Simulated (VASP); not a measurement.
Set up this calculation in VASP 6.6.1, as the native input.

- Task: single point
- Functional: PBE
- Potentials or basis: VASP PAW PBE potentials, release 64 (Ca_sv, O)
- Cutoff: 520 eV
- k mesh: 8 × 8 × 8
- Occupations: fermi-dirac, width 0.02 eV
- Spin: no spin polarisation
- Dipole correction: no
- Further INCAR settings: ALGO = Normal; EDIFF = 1e-06; NBANDS = 15

The structure of CaO lies in POSCAR:

```
CaO
1.0
    2.9032089648      0.0043548134      0.0000000000
    0.0043548134      2.9032089648      0.0000000000
    0.0000000000      0.0000000000      2.9032089648
Ca O
1 1
Direct
    0.0000000000      0.0000000000      0.0000000000
    0.5000000000      0.5000000000      0.5000000000
```

This cell differs from its parent crystal: shear xy strain +0.3%.

One way to write it, as run:

INCAR

```
PREC = Accurate
ENCUT = 520
EDIFF = 1E-6
ISMEAR = -1
SIGMA = 0.02
LREAL = F
LASPH = T
NELM = 80
ALGO = Normal
ISIF = 2
LWAVE = F
LCHARG = F
GGA = PE
NBANDS = 15
```

KPOINTS

```
Automatic mesh
0
Gamma
  8 8 8
```

Potentials or basis: VASP PAW PBE potentials, release 64 (Ca_sv, O).

Run with:

```bash
$ cat potpaw_PBE.64/Ca_sv/POTCAR potpaw_PBE.64/O/POTCAR > POTCAR
$ mpirun -np 1 vasp_std > vasp.out
```

It gave:

```
Pressure               : 4.3 GPa
Band gap on the k mesh : 2.76 eV (least direct gap 3.06 eV)
```

Caveat: the cell differs from its parent crystal (shear xy strain +0.3%); the cell stands under pressure; the structure was generated, so it needn't be the stable form of CaO.

It took 28 s on 1 thread of Intel(R) Xeon(R) Platinum 8259CL CPU @ 2.50GHz (Skylake/Cascade Lake), with other jobs on the host, peak memory 0.16 GiB.
